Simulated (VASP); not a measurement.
Set up this calculation in VASP 6.6.1, as the native input.

```
Task                   : single point
Functional             : PBE
Potentials or basis    : VASP PAW PBE potentials, release 64 (Co_sv, O)
Cutoff                 : 700 eV
k mesh                 : 12 × 12 × 12
Occupations            : gaussian, width 0.02 eV
Spin                   : collinear spin, ferromagnetic start
Starting moments       : [2.88, 0.24] μB
Hubbard terms          : Co d U = 3.32 eV
Dipole correction      : no
Further INCAR settings : ALGO = Normal; EDIFF = 1e-06; NBANDS = 22
```

The structure of CoO lies in POSCAR:

```
CoO
1.0
    1.5470929170      0.8932145121      2.4898077390
   -1.5470929170      0.8932145121      2.4898077390
    0.0000000000     -1.7864290242      2.4898077390
Co O
1 1
Direct
    0.0000000000      0.0000000000      0.0000000000
    0.5000000000      0.5000000000      0.5000000000
```

One way to write it, as run:

INCAR

```
PREC = Accurate
ENCUT = 700
EDIFF = 1E-6
ISMEAR = 0
SIGMA = 0.02
LREAL = F
LASPH = T
NELM = 200
ALGO = Normal
ISIF = 2
LWAVE = F
LCHARG = F
ISPIN = 2
MAGMOM = 2.88 0.24
LORBIT = 11
LMAXMIX = 4
LDAU = T
LDAUTYPE = 2
LDAUL = 2 -1
LDAUU = 3.32 0
LDAUJ = 0 0
LDAUPRINT = 1
GGA = PE
NBANDS = 22
GGA_COMPAT = F
```

KPOINTS

```
regular mesh
0
Gamma
  12 12 12
```

Potentials or basis: VASP PAW PBE potentials, release 64 (Co_sv, O).

Command:

```console
$ cat potpaw_PBE.64/Co_sv/POTCAR potpaw_PBE.64/O/POTCAR > POTCAR
$ mpirun -np 1 vasp_std > vasp.out
```

It gave:

```
Pressure                                              : -9.7 GPa
Band gap on the k mesh                                : zero (filled and empty bands overlap)
Net moment                                            : 3.00 μB per cell
Site moments                                          : Co +2.68; O +0.24 μB
Valence electrons inside the program's atomic spheres : Co 14.86; O 4.97
```

Caveat: the cell stands under tension; a cell with one magnetic atom can't hold antiferromagnetic order, which such compounds often take.

Run time: 5.2 min on 1 thread of AMD EPYC 7R13 Processor (Zen 3), on a shared host, peak memory 0.29 GiB.
